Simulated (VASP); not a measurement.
Input of a VASP 6.6.1 run:

The input INCAR:

```
PREC     = Accurate       # precision mode
ENCUT    = 520            # plane-wave cutoff, eV
EDIFF    = 1E-7           # SCF threshold, eV
ISMEAR   = -1             # smearing method
SIGMA    = 0.05           # smearing width, eV
LREAL    = F              # projectors in reciprocal space
LASPH    = T              # aspherical terms in the spheres
NELM     = 150            # most SCF steps
ALGO     = Normal         # electronic algorithm
ISIF     = 2              # what is computed and relaxed
LWAVE    = F              # write WAVECAR
LCHARG   = F              # write CHGCAR
MAGMOM   = 0 0 7          # initial moments
LORBIT   = 11             # projections on sites
LSORBIT  = T              # spin-orbit coupling
GGA_COMPAT= F            
LORBMOM  = T            
LMAXMIX  = 6              # l up to which the mixer works
GGA      = PE             # functional
NBANDS   = 28             # bands
```

File KPOINTS:

```
Automatic mesh
0
Gamma
  11 11 11
```

File POSCAR:

```
Eu
1.0
    3.4929783778      0.0000000000      0.0000000000
    0.0000000000      3.4929783778      0.0000000000
    0.0000000000      0.0000000000      3.4929783778
Eu
1
Direct
    0.0000000000      0.0000000000      0.0000000000
```

Potentials or basis: VASP PAW PBE potentials, release 64 (Eu).

Run with:

```bash
$ cat potpaw_PBE.64/Eu/POTCAR > POTCAR
$ mpirun -np 1 vasp_ncl > vasp.out
```

Problem. What does it give for the pressure?

Solution. -0.4 GPa.

Problem. Predict the net moment.

Solution. 7.14 μB per cell.

Moments on the atoms (μB; x, y, z):
```
Eu  0.00 0.00 6.65
```

 The state reached can hang on the start; a lower one may exist.

Run time: the PBE single point with spin-orbit coupling behind this took 8.7 min on one MPI rank of Intel Xeon 6975P-C (Granite Rapids). The host was shared with other jobs, which can slow a run.
